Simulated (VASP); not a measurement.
# WF2 (P-3m1) in VASP: single point with PBE

Aim: the single point of WF2 with PBE.

Everything below comes from runs of VASP 6.6.1. Logs are shortened: lines on timing, memory, paths and dates and some standing lists are left out, and cuts for length are marked.

## Step 1: The cell of the first run

The structure is trigonal, space group P-3m1 (No. 164). Conventional cell: a = 2.786 Å, b = 2.786 Å, c = 6.336 Å, α = 90.00°, β = 90.00°, γ = 120.00°. W (site symmetry -3m) has 6 F at 2.22 Å and 6 W at 2.79 Å within 2.9 Å. F (site symmetry 3m) has 3 W at 2.22 Å and 6 F at 2.79 Å within 2.9 Å.

## Step 2: Single point, PBE, collinear spin

INCAR

```
SYSTEM = WF2
PREC = Accurate
ENCUT = 520
EDIFF = 1E-6
ISMEAR = 0
SIGMA = 0.1
LREAL = .False.
LASPH = .True.
NELM = 150
ALGO = Normal
ISIF = 2
LWAVE = .False.
LCHARG = .True.
ISPIN = 2
MAGMOM = 1 -1 0 0 0 0
LORBIT = 11
LMAXMIX = 4
GGA = PE
LVHAR = .True.
NBANDS = 41
KPAR = 2
```

KPOINTS

```
Automatic mesh
0
Gamma
  18 18 4
  0 0 0
```

POSCAR

```
WF2
1.0
    2.7856612988      0.0000000000      0.0000000000
   -1.3928306494      2.4124534511      0.0000000000
    0.0000000000      0.0000000000     12.6718842514
W F
2 4
Direct
    1.0000000000      1.0000000000      1.0000000000
    1.0000000000      1.0000000000      0.5000000000
    0.3333333333      0.6666666667      0.1207142540
    0.6666666667      0.3333333333      0.3792857460
    0.3333333333      0.6666666667      0.6207142540
    0.6666666667      0.3333333333      0.8792857460
```

Potentials or basis: VASP PAW PBE potentials, release 64 (W_sv, F).

Started as:

```
cat potpaw_PBE.64/W_sv/POTCAR potpaw_PBE.64/F/POTCAR > POTCAR
mpirun -np 2 vasp_std > vasp.out
```

OUTCAR:

```text
SYSTEM = WF2
   PREC = Accurate
   ENCUT = 520
   EDIFF = 1E-6
   ISMEAR = 0
   LREAL = .False.
   LASPH = .True.
   NELM = 150
   ISIF = 2
   ISPIN = 2
   LORBIT = 11
   GGA = PE

 ion  position               nearest neighbor table
   1  0.000  0.000  0.000-   3 2.22   6 2.22   6 2.22   3 2.22   6 2.22   3 2.22
   2  0.000  0.000  0.500-   4 2.22   5 2.22   4 2.22   5 2.22   4 2.22   5 2.22
   3  0.333  0.667  0.121-   1 2.22   1 2.22   1 2.22
   4  0.667  0.333  0.379-   2 2.22   2 2.22   2 2.22
   5  0.333  0.667  0.621-   2 2.22   2 2.22   2 2.22
   6  0.667  0.333  0.879-   1 2.22   1 2.22   1 2.22

  LATTYP: Found a hexagonal cell.
 ALAT       =     2.7856612988
 C/A-ratio  =     4.5489680518

  Lattice vectors:

 A1 = (   2.7856612988,   0.0000000000,   0.0000000000)
 A2 = (  -1.3928306494,   2.4124534511,   0.0000000000)
 A3 = (   0.0000000000,   0.0000000000,  12.6718842514)

Analysis of symmetry for initial positions (statically):
=====================================================================
 Subroutine PRICEL returns following result:

  LATTYP: Found a hexagonal cell.
 ALAT       =     2.7856612988
 C/A-ratio  =     2.2744840259

  Lattice vectors:

 A1 = (   2.7856612988,   0.0000000000,   0.0000000000)
 A2 = (  -1.3928306494,   2.4124534511,   0.0000000000)
 A3 = (   0.0000000000,   0.0000000000,   6.3359421257)

   2 primitive cells build up your supercell.

 Routine SETGRP: Setting up the symmetry group for a
 hexagonal supercell.

 Subroutine GETGRP returns: Found 12 space group operations
 (whereof 12 operations were pure point group operations)
 out of a pool of 24 trial point group operations.

The static configuration has the point symmetry D_3d.

Analysis of symmetry for dynamics (positions and initial velocities):
=====================================================================
 Subroutine PRICEL returns following result:

  LATTYP: Found a hexagonal cell.
 ALAT       =     2.7856612988
 C/A-ratio  =     2.2744840259

  Lattice vectors:

 A1 = (   2.7856612988,   0.0000000000,   0.0000000000)
 A2 = (  -1.3928306494,   2.4124534511,   0.0000000000)
 A3 = (   0.0000000000,   0.0000000000,   6.3359421257)

   2 primitive cells build up your supercell.

 Routine SETGRP: Setting up the symmetry group for a
 hexagonal supercell.

 Subroutine GETGRP returns: Found 12 space group operations
 (whereof 12 operations were pure point group operations)
 out of a pool of 24 trial point group operations.

The dynamic configuration has the point symmetry D_3d.

Analysis of structural, dynamic, and magnetic symmetry:
=====================================================================
 Subroutine PRICEL returns following result:

  LATTYP: Found a hexagonal cell.
 ALAT       =     2.7856612988
 C/A-ratio  =     2.2744840259

  Lattice vectors:

 A1 = (   2.7856612988,   0.0000000000,   0.0000000000)
 A2 = (  -1.3928306494,   2.4124534511,   0.0000000000)
 A3 = (   0.0000000000,   0.0000000000,   6.3359421257)

   2 primitive cells build up your supercell.

 Routine SETGRP: Setting up the symmetry group for a
 hexagonal supercell.

 Subroutine GETGRP returns: Found 12 space group operations
 (whereof 12 operations were pure point group operations)
 out of a pool of 24 trial point group operations.

The overall configuration has the point symmetry D_3d.

 Subroutine INISYM returns: Found 12 space group operations
 (whereof 12 operations are pure point group operations),
 and found     2 'primitive' translations

----------------------------------------------------------------------------------------

                                     Primitive cell

  volume of cell :      42.5793

  direct lattice vectors                    reciprocal lattice vectors
     2.785661299  0.000000000  0.000000000     0.358981187  0.207257885  0.000000000
    -1.392830649  2.412453451  0.000000000     0.000000000  0.414515770  0.000000000
     0.000000000  0.000000000  6.335942126     0.000000000  0.000000000  0.157829724

  length of vectors
     2.785661299  2.785661299  6.335942126     0.414515770  0.414515770  0.157829724

  position of ions in fractional coordinates (direct lattice)
     0.000000000  0.000000000  0.000000000
     0.333333333  0.666666667  0.241428508
     0.666666667  0.333333333  0.758571492

  ion indices of the primitive-cell ions
   primitive index   ion index
                 1           1
                 2           3
                 3           6

----------------------------------------------------------------------------------------

 KPOINTS: Automatic mesh

Automatic generation of k-mesh.
 Grid dimensions read from file:
 generate k-points for:   18   18    4

 Generating k-lattice:

  Cartesian coordinates                     Fractional coordinates (reciprocal lattice)
     0.019943399  0.011514327  0.000000000     0.055555556 -0.000000000  0.000000000
     0.000000000  0.023028654  0.000000000     0.000000000  0.055555556  0.000000000
     0.000000000  0.000000000  0.019728716     0.000000000  0.000000000  0.250000000

  Length of vectors
     0.023028654  0.023028654  0.019728716

  Shift w.r.t. Gamma in fractional coordinates (k-lattice)
     0.000000000  0.000000000  0.000000000

 Subroutine IBZKPT returns following result:
 ===========================================

 Found    138 irreducible k-points:

 Following reciprocal coordinates:
            Coordinates               Weight
  0.000000  0.000000  0.000000      1.000000
  0.055556  0.000000  0.000000      6.000000
  0.111111  0.000000  0.000000      6.000000
  0.166667  0.000000  0.000000      6.000000
  0.222222  0.000000  0.000000      6.000000
  0.277778 -0.000000  0.000000      6.000000
[... 16 lines left out ...]
  0.333333  0.111111  0.000000     12.000000
  0.388889  0.111111  0.000000     12.000000
 [... further k-points ...]
   k-points           NKPTS =    138   k-points in BZ     NKDIM =    138   number of bands    NBANDS=     41
   number of dos      NEDOS =    301   number of ions     NIONS =      6
   total plane-waves  NPLWV =  55296
   dimension x,y,z NGX =    24 NGY =   24 NGZ =   96
   dimension x,y,z NGXF=    48 NGYF=   48 NGZF=  192
   ions per type =               2   4
   NGX,Y,Z   is equivalent  to a cutoff of  14.32, 14.32, 12.59 a.u.
   NGXF,Y,Z  is equivalent  to a cutoff of  28.65, 28.65, 25.19 a.u.
 SYSTEM =  WF2
   PREC   = accura    normal or accurate (medium, high low for compatibility)
   ISTART =      0    job   : 0-new  1-cont  2-samecut
   ICHARG =      2    charge: 1-file 2-atom 10-const
   ISPIN  =      2    spin polarized calculation?
   LNONCOLLINEAR =      F non collinear calculations
   LSORBIT =      F    spin-orbit coupling
   LASPH  =      T    aspherical Exc in radial PAW
   ENCUT  =  520.0 eV  38.22 Ry    6.18 a.u.   5.18  5.18 23.56*2*pi/ulx,y,z
   NELM   =    150;   NELMIN=  2; NELMDL= -5     # of ELM steps
   EDIFF  = 0.1E-05   stopping-criterion for ELM
   LREAL  =      F    real-space projection
   EDIFFG = 0.1E-04   stopping-criterion for IOM
   NSW    =      0    number of steps for IOM
   IBRION =     -1    ionic relax: 0-MD 1-quasi-New 2-CG
   NFREE  =      0    steps in history (QN), initial steepest desc. (CG)
   ISIF   =      2    stress and relaxation
   ISYM   =      2    0-nonsym 1-usesym 2-fastsym
   POTIM  = 0.5000    time-step for ionic-motion
   TEBEG  =    0.0;   TEEND  =   0.0 temperature during run
   PSTRESS=    0.0 pullay stress
   NELECT =      56.0000    total number of electrons
   NUPDOWN=      -1.0000    fix difference up-down
   EMIN   =  10.00;   EMAX   =-10.00  energy-range for DOS
   EFERMI =   0.00;   METHOD = LEGACY
   ISMEAR =     0;   SIGMA  =   0.10  broadening in eV -4-tet -1-fermi 0-gaus
   EFERMI_NEDOS =   21; number of points for ismear=-14 and -15
   IALGO  =     38    algorithm
   IMIX   =      4    mixing-type and parameters
     AMIX     =   0.40;   BMIX     =  1.00
     AMIX_MAG =   1.60;   BMIX_MAG =  1.00
  volume/ion in A,a.u.               =      14.19        95.78
  Fermi-wavevector in a.u.,A,eV,Ry     =   1.423622  2.690255 27.574922  2.026700
  Thomas-Fermi vector in A             =   2.544200
   LORBIT       =     11    0 simple, 1 ext, 2 COOP (PROOUT), +10 PAW based schemes
   GGA     = PE    functional components
   LHFCALC =     F    Hartree Fock is set to
   AEXX    =    0.0000 exact exchange contribution
   IVDW    =     0    specifies the selected vdW correction
   LEPSILON=     F    determine dielectric tensor
   LRPA    =     F    only Hartree local field effects (RPA)
 spin polarized calculation
 Gauss-broadening in eV      SIGMA  =   0.10
  energy-cutoff  :      520.00
  volume of cell :       85.16
 maximum number of plane-waves:      2315
 NGX is ok and might be reduce to    24

 number of electron      56.0000007 magnetization      -0.0000000

 number of electron      56.0000007 magnetization       0.0000000

 Free energy of the ion-electron system (eV)
  ---------------------------------------------------
  ext. energy  EPLUGINS =         0.00000000
  ---------------------------------------------------
  free energy    TOTEN  =       -40.39751845 eV

  energy without entropy =      -40.39121427  energy(sigma->0) =      -40.39436636

 E-fermi :   5.8305     XC(G=0): -10.0701

 val. band max:        5.8145881328   @ k =   0.0000   0.0000   0.0000
 cond. band min:       5.8490119232   @ k =   0.0556   0.0556   0.2500
 fundamental gap:      0.0344237904
 Fermi energy:         5.8304677551

 spin component 1

 k-point     1 :       0.0000    0.0000    0.0000
  band No.  band energies     occupation
      1     -70.2802      1.00000
      2     -70.2802      1.00000
      3     -35.0727      1.00000
      4     -35.0727      1.00000
      5     -33.7322      1.00000
      6     -33.7322      1.00000
[... 32 lines left out ...]
     39      11.5578      0.00000
     40      13.3661      0.00000

 k-point     2 :       0.0556    0.0000    0.0000
  band No.  band energies     occupation
      1     -70.2773      1.00000
      2     -70.2773      1.00000
      3     -35.0657      1.00000
      4     -35.0656      1.00000
      5     -33.7696      1.00000
      6     -33.7695      1.00000
[... 939 lines left out ...]
  band No.  band energies     occupation
      1     -70.1846      1.00000
      2     -70.1846      1.00000
      3     -34.8439      1.00000
      4     -34.8439      1.00000
      5     -34.7988      1.00000
      6     -34.7988      1.00000
[... 32 lines left out ...]
     39      15.3952      0.00000
     40      15.4623      0.00000

 [... further k-points ...]

 spin component 2

 k-point     1 :       0.0000    0.0000    0.0000
  band No.  band energies     occupation
      1     -70.2802      1.00000
      2     -70.2802      1.00000
      3     -35.0727      1.00000
      4     -35.0727      1.00000
      5     -33.7322      1.00000
      6     -33.7322      1.00000
[... 32 lines left out ...]
     39      11.5578      0.00000
     40      13.3661      0.00000

 k-point     2 :       0.0556    0.0000    0.0000
  band No.  band energies     occupation
      1     -70.2773      1.00000
      2     -70.2773      1.00000
      3     -35.0657      1.00000
      4     -35.0656      1.00000
      5     -33.7696      1.00000
      6     -33.7695      1.00000
[... 939 lines left out ...]
  band No.  band energies     occupation
      1     -70.1846      1.00000
      2     -70.1846      1.00000
      3     -34.8439      1.00000
      4     -34.8439      1.00000
      5     -34.7988      1.00000
      6     -34.7988      1.00000
[... 32 lines left out ...]
     39      15.3952      0.00000
     40      15.4623      0.00000

 [... further k-points ...]

 [bands above 40 left out]

------------------------ aborting loop because EDIFF is reached ----------------------------------------

  FORCE on cell =-STRESS in cart. coord.  units (eV):
  Direction    XX          YY          ZZ          XY          YZ          ZX
  --------------------------------------------------------------------------------------
  -------------------------------------------------------------------------------------
  Total        0.4783211      0.4783211      0.4897120      0.0000000     -0.0000000      0.0000000
  in kB        8.9991530      8.9991530      9.2134620      0.0000000     -0.0000000      0.0000000
  external PRESSURE =       9.0705893 kB  Pullay stress =       0.0000000 kB

 VOLUME and BASIS-vectors are now :
 -----------------------------------------------------------------------------
  energy-cutoff  :      520.00
  volume of cell :       85.16
      direct lattice vectors                 reciprocal lattice vectors
     2.785661299  0.000000000  0.000000000     0.358981187  0.207257885  0.000000000
    -1.392830649  2.412453451  0.000000000     0.000000000  0.414515770  0.000000000
     0.000000000  0.000000000 12.671884251     0.000000000  0.000000000  0.078914862

 POSITION                                       TOTAL-FORCE (eV/Angst)
 -----------------------------------------------------------------------------------
      0.00000      0.00000      0.00000        -0.000000     -0.000000      0.000000
      0.00000      0.00000      6.33594        -0.000000     -0.000000      0.000000
     -0.00000      1.60830      1.52968        -0.000000     -0.000000      0.111635
      1.39283      0.80415      4.80627         0.000000     -0.000000     -0.111635
     -0.00000      1.60830      7.86562        -0.000000      0.000000      0.111635
      1.39283      0.80415     11.14221         0.000000      0.000000     -0.111635
 -----------------------------------------------------------------------------------
    total drift:                                0.000000     -0.000000      0.000000

  FREE ENERGIE OF THE ION-ELECTRON SYSTEM (eV)
  ---------------------------------------------------
  free  energy   TOTEN  =       -40.3975184533 eV

  energy  without entropy=      -40.3912142710  energy(sigma->0) =      -40.39436636

 total charge

# of ion       s       p       d       tot
------------------------------------------
    1        2.272   6.226   3.409  11.906
    2        2.272   6.226   3.409  11.906
    3        1.744   4.307   0.000   6.051
    4        1.744   4.307   0.000   6.051
    5        1.744   4.307   0.000   6.051
    6        1.744   4.307   0.000   6.051
--------------------------------------------------
tot         11.521  29.679   6.817  48.016

 magnetization (x)

# of ion       s       p       d       tot
------------------------------------------
    1        0.000   0.000   0.000   0.000
    2       -0.000  -0.000  -0.000  -0.000
    3        0.000  -0.000   0.000   0.000
    4       -0.000   0.000   0.000  -0.000
    5       -0.000   0.000   0.000  -0.000
    6        0.000  -0.000   0.000   0.000
--------------------------------------------------
tot          0.000   0.000   0.000   0.000
```

Run time: 3.2 min. Hardware: 2 MPI ranks of Intel Xeon 6975P-C (Granite Rapids), shared host; peak memory 0.71 GiB.

What came out:

```
Free energy                                           : -40.3975 eV
Pressure                                              : 0.9 GPa
Largest force                                         : 0.112 eV/Å
Band gap on the k mesh                                : zero (filled and empty bands overlap)
Net moment                                            : 0.00 μB per cell
Valence electrons inside the program's atomic spheres : W 11.91; F 6.05
```

Forces on the atoms (eV/Å):
```
W    0.000  0.000  0.000
W    0.000  0.000  0.000
F    0.000  0.000  0.112
F    0.000  0.000 -0.112
F    0.000  0.000  0.112
F    0.000  0.000 -0.112
```

Caveat: spin-orbit coupling is left out, which moves the levels of the heavy elements.

The gap in the log of VASP goes by the Fermi energy; the results here count the filled bands.